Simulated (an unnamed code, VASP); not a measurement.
**Two plane-wave programs on ZnCl3**

INCAR

```
SYSTEM = ZnCl3
ALGO = Normal
EDIFF = 1E-6
EDIFFG = -0.04
ENCUT = 600
GGA = PE
IBRION = 2
ISIF = 3
ISMEAR = 0
LASPH = .TRUE.
LCHARG = .FALSE.
LREAL = .FALSE.
LWAVE = .FALSE.
NELM = 80
NSW = 90
PREC = Accurate
SIGMA = 0.1
```

File KPOINTS:

```
k-points
0
G
  6 6 2
  0 0 0
```

File POSCAR:

```
ZnCl3
1.0
    3.1882930900      0.0000000000      0.0000000000
   -1.5941465400      2.7611428100      0.0000000000
    0.0000000000      0.0000000000     10.1014236700
Zn Cl
1 3
Direct
    0.6666666700      0.3333333300      0.0000000000
    0.6666666700      0.3333333300      0.5000000000
    0.3333333300      0.6666666700      0.2505199900
    0.3333333300      0.6666666700      0.7494800100
```

Input for the unnamed code:

```yaml
crystal:
  lattice:
    - [3.18829309, 0.0, 0.0]
    - [-1.59414654, 2.76114281, 0.0]
    - [0.0, 0.0, 10.10142367]
  atoms:
    - { symbol: Zn, position: [0.66666667, 0.33333333, 0.0] }
    - { symbol: Cl, position: [0.66666667, 0.33333333, 0.5] }
    - { symbol: Cl, position: [0.33333333, 0.66666667, 0.25051999] }
    - { symbol: Cl, position: [0.33333333, 0.66666667, 0.74948001] }
basis:
  ecutwfc: 420
kpoints:
  mp_grid: { grid: [6, 6, 2] }
hamiltonian:
  xc: pbe
scf:
  occupations: { method: gaussian, width: 0.1 }
  lower_state_search: "off"
output:
  forces: true
  stress: true
  eigenvalues: true
relax:
  adjacent_minimum: "off"
  f_tol: 0.04
  max_steps: 70
  cell: { stress_tol: 0.4 }
```

Change from the starting cell: species swapped into the MnFe3 type (P-6m2, No. 187).

Alike in both runs: task relaxation of cell and atoms; functional PBE; k mesh 6 × 6 × 2; occupations gaussian, width 0.1 eV; no spin polarisation.

|  | VASP | unnamed code |
| --- | --- | --- |
| version | VASP 6.6.1 | unnamed code |
| potentials or method | VASP PAW PBE potentials, release 64 (Zn, Cl), cutoff 600 eV | scalar-relativistic, plane waves, PAW |
| valence electrons in the cell | 33 | 33 |

The unnamed code gave:

```
gap on the k mesh at the Fermi level, each at its own relaxed structure (eV) : none
relaxed volume (Å³/atom)                                                     : 26.84
relaxed length of the cell vector where the two differ most in proportion (Å)              : 10.851
```

Question: What did VASP give for the same quantities?

Answer: gap on the k mesh at the Fermi level, each at its own relaxed structure (eV): none; relaxed volume (Å³/atom): 26.36; relaxed length of the cell vector where the two differ most in proportion (Å): 10.635.

A gap of «none» marks a metal or a gap that the smearing closes.

The k mesh is coarse, so the values compare programs but aren't converged. Noted on VASP's run: the volume moved by over 15 %.

Cost of the runs:

- unnamed code: 35 s of wall time on 1 thread of an Arm Neoverse V2, started by `dft run input.yaml --threads 1 --pin off --max-ram 2560MiB --backend cpu --events-out ev --progress --plain --runs-dir out`.

Each run was timed once on a host shared with other jobs, which can slow it. The unnamed code's time covers its whole relaxation, of 14 steps. The unnamed code was a development build. These times show the scale of the cost.
